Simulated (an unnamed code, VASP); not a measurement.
This is a calculation of NbC for the unnamed code.

Contents of input.yaml:

```yaml
crystal:
  lattice:
    - [0.0, 2.23455, 2.23455]
    - [2.23455, 0.0, 2.23455]
    - [2.23455, 2.23455, 0.0]
  atoms:
    - { symbol: Nb, position: [0.0, 0.0, 0.0] }
    - { symbol: C, position: [0.5, 0.5, 0.5] }
hamiltonian:
  xc: blyp
  pseudopotentials: { kind: nc }
  dispersion: d4
kpoints:
  mp_grid: { grid: [10, 10, 10] }
scf:
  occupations: { method: fermi_dirac, width: 0.1 }
output:
  forces: true
  stress: true
  eigenvalues: true
```

Potentials or basis: unnamed-code NC.

The run is started by

```sh
$ dft run input.yaml --threads 2 --pin off --max-ram 5120MiB --backend cpu --events-out ev --progress --plain --runs-dir out
```

Problem. Set up the same calculation for VASP 6.6.1. Potentials there: VASP PAW PBE potentials, release 64 (Nb_sv, C_h).

Solution. As run (the cutoff follows the program's own potentials):

File INCAR:

```
PREC = Accurate
ENCUT = 1300
EDIFF = 1E-6
ISMEAR = -1
SIGMA = 0.1
LREAL = F
LASPH = T
NELM = 120
ALGO = Normal
ISIF = 2
LWAVE = F
LCHARG = T
GGA = B5
ALDAX = 1.0
AGGAX = 1.0
AGGAC = 1.0
ALDAC = 0.0
IVDW = 13
VDW_S6 = 1.0
VDW_S8 = 2.34076671
VDW_A1 = 0.44488865
VDW_A2 = 4.0933009
LELF = T
LVHAR = T
NBANDS = 16
GGA_COMPAT = F
```

The input KPOINTS:

```
regular mesh
0
Gamma
  10 10 10
```

File POSCAR:

```
NbC
1.0
    0.0000000000      2.2345500000      2.2345500000
    2.2345500000      0.0000000000      2.2345500000
    2.2345500000      2.2345500000      0.0000000000
Nb C
1 1
Direct
    0.0000000000      0.0000000000      0.0000000000
    0.5000000000      0.5000000000      0.5000000000
```

Potentials or basis: VASP PAW PBE potentials, release 64 (Nb_sv, C_h).

The run is started by

```console
$ cat potpaw_PBE.64/Nb_sv/POTCAR potpaw_PBE.64/C_h/POTCAR > POTCAR
$ mpirun -np 1 vasp_std > vasp.out
```

Both were run:

|  | VASP | unnamed code | unnamed code less VASP |
| --- | --- | --- | --- |
| gap on the k mesh at the Fermi level (eV) | none | none | - |
| pressure (GPa) | 3.7 | 4.8 | +1.05 |

VASP's potentials were made for PBE, not for BLYP. A gap of «none» marks a metal or a gap that the smearing closes.

Noted on the unnamed code's run: the potentials were made for another functional, which shifts forces and pressure.

Run times:

|  | unnamed code | VASP |
| --- | --- | --- |
| wall time | 2.4 s | not given |
| run on | 2 threads | 1 core |
| processor | Arm Neoverse V2 | Intel Xeon Platinum 8375C (Ice Lake) |
| launch command | `dft run input.yaml --threads 2 --pin off --max-ram 5120MiB --backend cpu --events-out ev --progress --plain --runs-dir out` | `mpirun -np 1 vasp_std > vasp.out` |

Each time is that of a single run on a shared host, so it is rough. A time includes anything else that the run computed. The unnamed code was a development build.
